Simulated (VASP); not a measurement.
# CaInO6 (Fm-3m) in VASP: further runs

Runs on CaInO6. Level: PBE. Tasks: single point.

All numbers are computed with VASP 6.6.1; they aren't measurements. Logs are shortened: lines on timing, memory, paths and dates and some standing lists are left out, and cuts for length are marked.

### Step 1. The cell of the first run

Symmetry: Fm-3m, No. 225, cubic system. Conventional cell: a = 8.953 Å, b = 8.953 Å, c = 8.953 Å, α = 90.00°, β = 90.00°, γ = 90.00°. Within 3.1 Å of Ca (site symmetry m-3m) lie 6 O at 2.32 Å. In (site symmetry m-3m) has 6 O at 2.16 Å within 2.9 Å. O (site symmetry 4mm) has 1 In at 2.16 Å and 1 Ca at 2.32 Å within 2.9 Å.

### Step 2. Single point, PBE, collinear spin, ferromagnetic start

Input file INCAR:

```
ALGO = Normal
EDIFF = 1E-6
ENCUT = 520
GGA = PE
ISIF = 2
ISMEAR = 0
ISPIN = 2
LASPH = True
LCHARG = False
LORBIT = 11
LREAL = False
LWAVE = False
MAGMOM = 0 0 1.17 1.17 1.17 1.17 1.17 1.17
NBANDS = 44
NELM = 150
PREC = Accurate
SIGMA = 0.1
```

Input file KPOINTS:

```
k-points
0
Gamma
  8 8 8
```

Input file POSCAR:

```
CaInO6
1.0
    0.0000000000      4.4764285884      4.4764285884
    4.4764285884      0.0000000000      4.4764285884
    4.4764285884      4.4764285884      0.0000000000
Ca In O
1 1 6
Direct
    0.0000000000      0.0000000000      0.0000000000
    0.5000000000      0.5000000000      0.5000000000
    0.7412662606      0.2587337394      0.2587337394
    0.2587337394      0.7412662606      0.7412662606
    0.2587337394      0.7412662606      0.2587337394
    0.7412662606      0.2587337394      0.7412662606
    0.2587337394      0.2587337394      0.7412662606
    0.7412662606      0.7412662606      0.2587337394
```

Potentials or basis: VASP PAW PBE potentials, release 64 (Ca_sv, In_d, O).

The run is started by

```
> cat potpaw_PBE.64/Ca_sv/POTCAR potpaw_PBE.64/In_d/POTCAR potpaw_PBE.64/O/POTCAR > POTCAR
> mpirun -np 1 vasp_std > vasp.out
```

OUTCAR:

```text
EDIFF = 1E-6
   ENCUT = 520
   GGA = PE
   ISIF = 2
   ISMEAR = 0
   ISPIN = 2
   LASPH = True
   LORBIT = 11
   LREAL = False
   NELM = 150
   PREC = Accurate

 ion  position               nearest neighbor table
   1  0.000  0.000  0.000-   3 2.32   4 2.32   5 2.32   6 2.32   7 2.32   8 2.32
   2  0.500  0.500  0.500-   3 2.16   4 2.16   5 2.16   6 2.16   7 2.16   8 2.16
   3  0.741  0.259  0.259-   2 2.16   1 2.32
   4  0.259  0.741  0.741-   2 2.16   1 2.32
   5  0.259  0.741  0.259-   2 2.16   1 2.32
   6  0.741  0.259  0.741-   2 2.16   1 2.32
   7  0.259  0.259  0.741-   2 2.16   1 2.32
   8  0.741  0.741  0.259-   2 2.16   1 2.32

  LATTYP: Found a face centered cubic cell.
 ALAT       =     8.9528571768

  Lattice vectors:

 A1 = (   0.0000000000,   4.4764285884,   4.4764285884)
 A2 = (   4.4764285884,   0.0000000000,   4.4764285884)
 A3 = (   4.4764285884,   4.4764285884,   0.0000000000)

Analysis of symmetry for initial positions (statically):
=====================================================================
 Subroutine PRICEL returns:
 Original cell was already a primitive cell.

 Routine SETGRP: Setting up the symmetry group for a
 face centered cubic supercell.

 Subroutine GETGRP returns: Found 48 space group operations
 (whereof 48 operations were pure point group operations)
 out of a pool of 48 trial point group operations.

The static configuration has the point symmetry O_h .

Analysis of symmetry for dynamics (positions and initial velocities):
=====================================================================
 Subroutine PRICEL returns:
 Original cell was already a primitive cell.

 Routine SETGRP: Setting up the symmetry group for a
 face centered cubic supercell.

 Subroutine GETGRP returns: Found 48 space group operations
 (whereof 48 operations were pure point group operations)
 out of a pool of 48 trial point group operations.

The dynamic configuration has the point symmetry O_h .

Analysis of structural, dynamic, and magnetic symmetry:
=====================================================================
 Subroutine PRICEL returns:
 Original cell was already a primitive cell.

 Routine SETGRP: Setting up the symmetry group for a
 face centered cubic supercell.

 Subroutine GETGRP returns: Found 48 space group operations
 (whereof 48 operations were pure point group operations)
 out of a pool of 48 trial point group operations.

The overall configuration has the point symmetry O_h .

 Subroutine INISYM returns: Found 48 space group operations
 (whereof 48 operations are pure point group operations),
 and found     1 'primitive' translations

----------------------------------------------------------------------------------------

                                     Primitive cell

  volume of cell :     179.4010

  direct lattice vectors                    reciprocal lattice vectors
     0.000000000  4.476428588  4.476428588    -0.111696186  0.111696186  0.111696186
     4.476428588  0.000000000  4.476428588     0.111696186 -0.111696186  0.111696186
     4.476428588  4.476428588  0.000000000     0.111696186  0.111696186 -0.111696186

  length of vectors
     6.330626021  6.330626021  6.330626021     0.193463469  0.193463469  0.193463469

  position of ions in fractional coordinates (direct lattice)
     0.000000000  0.000000000  0.000000000
     0.500000000  0.500000000  0.500000000
     0.741266261  0.258733739  0.258733739
     0.258733739  0.741266261  0.741266261
     0.258733739  0.741266261  0.258733739
     0.741266261  0.258733739  0.741266261
     0.258733739  0.258733739  0.741266261
     0.741266261  0.741266261  0.258733739

  ion indices of the primitive-cell ions
   primitive index   ion index
                 1           1
                 2           2
[... 40 lines left out ...]
  0.125000  0.125000  0.000000      6.000000
[... 16 lines left out ...]
  0.500000  0.250000  0.125000     48.000000
 -0.375000  0.250000  0.125000     24.000000
 [... further k-points ...]
   k-points           NKPTS =     29   k-points in BZ     NKDIM =     29   number of bands    NBANDS=     44
   number of dos      NEDOS =    301   number of ions     NIONS =      8
   total plane-waves  NPLWV = 110592
   dimension x,y,z NGX =    48 NGY =   48 NGZ =   48
   dimension x,y,z NGXF=    96 NGYF=   96 NGZF=   96
   ions per type =               1   1   6
   NGX,Y,Z   is equivalent  to a cutoff of  12.61, 12.61, 12.61 a.u.
   NGXF,Y,Z  is equivalent  to a cutoff of  25.21, 25.21, 25.21 a.u.
 SYSTEM =  unknown system
   PREC   = accura    normal or accurate (medium, high low for compatibility)
   ISTART =      0    job   : 0-new  1-cont  2-samecut
   ICHARG =      2    charge: 1-file 2-atom 10-const
   ISPIN  =      2    spin polarized calculation?
   LNONCOLLINEAR =      F non collinear calculations
   LSORBIT =      F    spin-orbit coupling
   LASPH  =      T    aspherical Exc in radial PAW
   ENCUT  =  520.0 eV  38.22 Ry    6.18 a.u.  11.77 11.77 11.77*2*pi/ulx,y,z
   NELM   =    150;   NELMIN=  2; NELMDL= -5     # of ELM steps
   EDIFF  = 0.1E-05   stopping-criterion for ELM
   LREAL  =      F    real-space projection
   EDIFFG = 0.1E-04   stopping-criterion for IOM
   NSW    =      0    number of steps for IOM
   IBRION =     -1    ionic relax: 0-MD 1-quasi-New 2-CG
   NFREE  =      0    steps in history (QN), initial steepest desc. (CG)
   ISIF   =      2    stress and relaxation
   ISYM   =      2    0-nonsym 1-usesym 2-fastsym
   POTIM  = 0.5000    time-step for ionic-motion
   TEBEG  =    0.0;   TEEND  =   0.0 temperature during run
   PSTRESS=    0.0 pullay stress
   NELECT =      59.0000    total number of electrons
   NUPDOWN=      -1.0000    fix difference up-down
   EMIN   =  10.00;   EMAX   =-10.00  energy-range for DOS
   EFERMI =   0.00;   METHOD = LEGACY
   ISMEAR =     0;   SIGMA  =   0.10  broadening in eV -4-tet -1-fermi 0-gaus
   EFERMI_NEDOS =   21; number of points for ismear=-14 and -15
   IALGO  =     38    algorithm
   IMIX   =      4    mixing-type and parameters
     AMIX     =   0.40;   BMIX     =  1.00
     AMIX_MAG =   1.60;   BMIX_MAG =  1.00
  volume/ion in A,a.u.               =      22.43       151.33
  Fermi-wavevector in a.u.,A,eV,Ry     =   1.130014  2.135417 17.373711  1.276932
  Thomas-Fermi vector in A             =   2.266709
   LORBIT       =     11    0 simple, 1 ext, 2 COOP (PROOUT), +10 PAW based schemes
   GGA     = PE    functional components
   LHFCALC =     F    Hartree Fock is set to
   AEXX    =    0.0000 exact exchange contribution
   IVDW    =     0    specifies the selected vdW correction
   LEPSILON=     F    determine dielectric tensor
   LRPA    =     F    only Hartree local field effects (RPA)
 spin polarized calculation
 Gauss-broadening in eV      SIGMA  =   0.10
  energy-cutoff  :      520.00
  volume of cell :      179.40
 maximum number of plane-waves:      4909
   NGX = 23   NGY = 23   NGZ = 23

 number of electron      59.0000009 magnetization       7.0000004

 Free energy of the ion-electron system (eV)
  ---------------------------------------------------
  ext. energy  EPLUGINS =         0.00000000
  ---------------------------------------------------
  free energy    TOTEN  =       -34.82588200 eV

  energy without entropy =      -34.78805536  energy(sigma->0) =      -34.80696868

 E-fermi :  -2.1795     XC(G=0):  -7.2069

 val. band max:       -2.1916333833   @ k =  -0.2500   0.5000   0.2500
 cond. band min:      -2.1736964184   @ k =  -0.2500   0.5000   0.2500
 fundamental gap:      0.0179369649
 Fermi energy:        -2.1794890944

 spin component 1

 k-point     1 :       0.0000    0.0000    0.0000
  band No.  band energies     occupation
      1     -39.2357      1.00000
      2     -20.7342      1.00000
      3     -20.7342      1.00000
      4     -20.7342      1.00000
      5     -19.6997      1.00000
      6     -19.3718      1.00000
[... 1045 lines left out ...]
     40       6.9009      0.00000
     41       7.6172      0.00000

 [... further k-points ...]

 spin component 2

 k-point     1 :       0.0000    0.0000    0.0000
  band No.  band energies     occupation
      1     -39.2633      1.00000
      2     -20.5431      1.00000
      3     -20.5431      1.00000
      4     -20.5431      1.00000
      5     -17.9386      1.00000
      6     -17.6676      1.00000
[... 1045 lines left out ...]
     40       7.2811      0.00000
     41       7.9502      0.00000

 [... further k-points ...]

 [bands above 41 left out]

------------------------ aborting loop because EDIFF is reached ----------------------------------------

  FORCE on cell =-STRESS in cart. coord.  units (eV):
  Direction    XX          YY          ZZ          XY          YZ          ZX
  --------------------------------------------------------------------------------------
  -------------------------------------------------------------------------------------
  Total        0.1883734      0.1883734      0.1883734      0.0000000      0.0000000     -0.0000000
  in kB        1.6823069      1.6823069      1.6823069      0.0000000      0.0000000     -0.0000000
  external PRESSURE =       1.6823069 kB  Pullay stress =       0.0000000 kB

 VOLUME and BASIS-vectors are now :
 -----------------------------------------------------------------------------
  energy-cutoff  :      520.00
  volume of cell :      179.40
      direct lattice vectors                 reciprocal lattice vectors
     0.000000000  4.476428588  4.476428588    -0.111696186  0.111696186  0.111696186
     4.476428588  0.000000000  4.476428588     0.111696186 -0.111696186  0.111696186
     4.476428588  4.476428588  0.000000000     0.111696186  0.111696186 -0.111696186

 POSITION                                       TOTAL-FORCE (eV/Angst)
 -----------------------------------------------------------------------------------
      0.00000      0.00000      0.00000         0.000000      0.000000      0.000000
      4.47643      4.47643      4.47643         0.000000      0.000000      0.000000
      2.31641      4.47643      4.47643        -0.004287      0.000000      0.000000
      6.63645      4.47643      4.47643         0.004287      0.000000      0.000000
      4.47643      2.31641      4.47643         0.000000     -0.004287      0.000000
      4.47643      6.63645      4.47643         0.000000      0.004287      0.000000
      4.47643      4.47643      2.31641         0.000000      0.000000     -0.004287
      4.47643      4.47643      6.63645         0.000000      0.000000      0.004287
 -----------------------------------------------------------------------------------
    total drift:                                0.000000      0.000000      0.000000

  FREE ENERGIE OF THE ION-ELECTRON SYSTEM (eV)
  ---------------------------------------------------
  free  energy   TOTEN  =       -34.8258820042 eV

  energy  without entropy=      -34.7880553628  energy(sigma->0) =      -34.80696868

 total charge

# of ion       s       p       d       tot
------------------------------------------
    1        2.032   5.881   0.264   8.176
    2        0.622   0.654  10.083  11.358
    3        1.599   3.161   0.000   4.760
    4        1.599   3.161   0.000   4.760
    5        1.599   3.161   0.000   4.760
    6        1.599   3.161   0.000   4.760
    7        1.599   3.161   0.000   4.760
    8        1.599   3.161   0.000   4.760
--------------------------------------------------
tot         12.246  25.500  10.347  48.093

 magnetization (x)

# of ion       s       p       d       tot
------------------------------------------
    1       -0.004  -0.004  -0.026  -0.034
    2       -0.034  -0.045   0.003  -0.075
    3        0.011   0.939   0.000   0.950
    4        0.011   0.939   0.000   0.950
    5        0.011   0.939   0.000   0.950
    6        0.011   0.939   0.000   0.950
    7        0.011   0.939   0.000   0.950
    8        0.011   0.939   0.000   0.950
--------------------------------------------------
tot          0.029   5.585  -0.023   5.591
```

Wall time 4.7 min (1 thread of AMD EPYC 9R45 (Zen 5), shared host); peak memory 0.59 GiB.

Results:

```yaml
Free_energy: -34.8259 eV
Pressure: 0.2 GPa
Largest_force: 0.004 eV/Å
Band_gap_on_the_k_mesh: zero (filled and empty bands overlap)
Net_moment: 7.00 μB per cell
Site_moments: Ca -0.03; In -0.07; O +0.95 μB
Valence_electrons_inside_the_program's_atomic_spheres: Ca 8.18; In 11.36; O 4.76
```

Forces in eV/Å, atoms in the order of the input:
```
Ca   0.000  0.000  0.000
In   0.000  0.000  0.000
O   -0.004  0.000  0.000
O    0.004  0.000  0.000
O    0.000 -0.004  0.000
O    0.000  0.004  0.000
O    0.000  0.000 -0.004
O    0.000  0.000  0.004
```

Levels at points of the mesh, in eV from the Fermi level:
Spin up:
```csv
k point,band 29,band 30,band 31,band 32,band 33,band 34,band 35,band 36,band 37,band 38
"(0.00, 0.00, 0.00)",-1.54,-1.54,-1.54,-1.44,-1.44,4.64,7.72,8.06,8.06,8.06
"(0.50, 0.00, 0.00)",-1.80,-1.80,-1.71,-1.01,-1.01,5.78,7.30,7.95,8.10,8.10
"(0.50, 0.50, 0.00)",-1.73,-1.73,-1.72,-1.54,-1.45,5.43,7.66,7.85,8.17,8.17
```
Spin down:
| k point | band 22 | band 23 | band 24 | band 25 | band 26 | band 27 | band 28 | band 29 | band 30 | band 31 |
| --- | --- | --- | --- | --- | --- | --- | --- | --- | --- | --- |
| (0.00, 0.00, 0.00) | -0.88 | -0.59 | -0.59 | 0.19 | 0.19 | 0.19 | 0.27 | 0.27 | 0.27 | 0.83 |
| (0.50, 0.00, 0.00) | -0.44 | -0.44 | -0.40 | -0.40 | -0.14 | -0.14 | 0.32 | 0.32 | 0.47 | 0.55 |
| (0.50, 0.50, 0.00) | -0.60 | -0.38 | -0.11 | -0.11 | -0.01 | -0.01 | 0.06 | 0.06 | 0.15 | 0.24 |

Caveat: spin-orbit coupling is left out, which moves the levels of the heavy elements.

### Step 3. Single point, PBE, collinear spin, ferromagnetic start

This run uses another cell than the first one, of 19.18 Å³/atom.

Input file INCAR:

```
SYSTEM = CaInO6
  ALGO = Normal
  EDIFF = 1E-6
  ENCUT = 520
  GGA = PE
  ISIF = 2
  ISMEAR = 0
  ISPIN = 2
  LASPH = .True.
  LCHARG = .False.
  LORBIT = 11
  LREAL = .False.
  LWAVE = .False.
  MAGMOM = 0 0 1 1 1 1 1 1
  NBANDS = 44
  NELM = 150
  PREC = Accurate
  SIGMA = 0.1
```

Input file KPOINTS:

```
k-points
0
Gamma
  4 4 4
  0 0 0
```

Input file POSCAR:

```
CaInO6
1.0
    0.0000000000      4.2495245500      4.2495245500
    4.2495245500      0.0000000000      4.2495245500
    4.2495245500      4.2495245500      0.0000000000
Ca In O
1 1 6
Direct
    0.0000000000      0.0000000000      0.0000000000
    0.5000000000      0.5000000000      0.5000000000
    0.7500000000      0.2500000000      0.2500000000
    0.2500000000      0.7500000000      0.7500000000
    0.2500000000      0.7500000000      0.2500000000
    0.7500000000      0.2500000000      0.7500000000
    0.2500000000      0.2500000000      0.7500000000
    0.7500000000      0.7500000000      0.2500000000
```

Potentials or basis: VASP PAW PBE potentials, release 64 (Ca_sv, In_d, O).

The run is started by

```
> cat potpaw_PBE.64/Ca_sv/POTCAR potpaw_PBE.64/In_d/POTCAR potpaw_PBE.64/O/POTCAR > POTCAR
> mpirun -np 1 vasp_std > vasp.out
```

It took 88 s on 1 thread of AMD EPYC 9R45 (Zen 5), shared host; peak memory 0.41 GiB.

It converged, with:

```
Free energy                                           : -34.0130 eV
Pressure                                              : 7.9 GPa
Band gap on the k mesh                                : zero (filled and empty bands overlap)
Net moment                                            : 7.00 μB per cell
Site moments                                          : Ca -0.03; In -0.04; O +0.96 μB
Valence electrons inside the program's atomic spheres : Ca 8.44; In 11.44; O 4.79
```

Levels at points of the mesh, in eV from the Fermi level:
Spin up:
```
           k point  band 29  band 30  band 31  band 32  band 33  band 34  band 35  band 36  band 37  band 38
(0.00, 0.00, 0.00)    -1.57    -1.57    -1.36    -1.36    -1.36     5.21     8.17     9.33     9.33     9.33
(0.50, 0.00, 0.00)    -1.71    -1.66    -1.63    -0.86    -0.86     6.37     7.90     8.91     9.08     9.35
(0.50, 0.50, 0.00)    -1.83    -1.71    -1.65    -1.65    -1.36     5.91     8.22     8.99     9.48     9.48
```
Spin down:
| k point | band 21 | band 22 | band 23 | band 24 | band 25 | band 26 | band 27 | band 28 | band 29 | band 30 |
| --- | --- | --- | --- | --- | --- | --- | --- | --- | --- | --- |
| (0.00, 0.00, 0.00) | -1.23 | -1.23 | -0.64 | -0.64 | 0.22 | 0.22 | 0.22 | 0.22 | 0.22 | 0.22 |
| (0.50, 0.00, 0.00) | -0.74 | -0.74 | -0.66 | -0.50 | -0.50 | 0.10 | 0.10 | 0.37 | 0.37 | 0.53 |
| (0.50, 0.50, 0.00) | -0.78 | -0.65 | -0.49 | -0.27 | -0.27 | -0.22 | -0.22 | 0.05 | 0.05 | 0.06 |

Caveat: the cell stands under pressure; spin-orbit coupling is left out, which moves the levels of the heavy elements.

The gap in the log of VASP goes by the Fermi energy; the results here count the filled bands.